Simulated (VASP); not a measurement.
Input of a VASP 6.6.1 run:

The input POSCAR:

```
AgPb2
1.0
   -0.0010715600     -0.0007969800      5.8960082800
    3.6138998100     -3.6139563100      2.9478361200
    3.6142338600      3.6132188000     -2.9491495500
Ag Pb
2 4
Direct
    0.2507020000      0.9867130000      0.9926780000
    0.7675480000      0.0062270000      0.0102590000
    0.6560370000      0.5068750000      0.8065730000
    0.1509140000      0.1928430000      0.5115380000
    0.3474510000      0.4984710000      0.1855550000
    0.8612630000      0.7978380000      0.5132180000
```

File INCAR.step1:

```
SYSTEM = AgPb2
PREC = Accurate ; ENCUT = 520
ISMEAR = -1 ; SIGMA = 0.0108
LREAL = .False. ; LASPH = .True.
NELM = 100 ; NBANDS = 48
GGA = PE ; ALGO = Normal
EDIFF = 1E-4 ; LWAVE = .True.
LCHARG = .False.
```

File INCAR.step2:

```
SYSTEM = AgPb2
PREC = Accurate ; ENCUT = 520
EDIFF = 1E-6 ; ISMEAR = -1
SIGMA = 0.0108 ; LREAL = .False.
LASPH = .True. ; NELM = 100
ALGO = Normal ; ISIF = 2
LWAVE = .False. ; LCHARG = .True.
METAGGA = R2SCAN ; LMIXTAU = .True.
LELF = .True. ; LVHAR = .True.
NBANDS = 48 ; ISTART = 1
```

KPOINTS

```
Automatic mesh
0
Gamma
  4 4 4
  0 0 0
```

Potentials or basis: VASP PAW PBE potentials, release 64 (Ag, Pb_d).

Run with:

```console
$ cat potpaw_PBE.64/Ag/POTCAR potpaw_PBE.64/Pb_d/POTCAR > POTCAR
$ cp INCAR.step1 INCAR
$ mpirun -np 1 vasp_std > vasp.out
$ cp INCAR.step2 INCAR
$ mpirun -np 1 vasp_std > vasp.out
```

(1) Predict the band gap on the k mesh.

(2) Predict the pressure.

(3) What does it give for the largest force?

Answers

(1) zero (bands 39 and 40 overlap by 2.39 eV).

(2) 1.1 GPa.

(3) 0.620 eV/Å.

Caveat: the PAW data sets were made with another functional, which shifts forces and pressure a little; spin-orbit coupling is left out, which moves the levels of the heavy elements.

Run time: the r2SCAN single point behind this (6 atoms in its input) took 12 min of wall time on one MPI rank of Intel Xeon Platinum 8488C (Sapphire Rapids). The host was shared with other jobs.
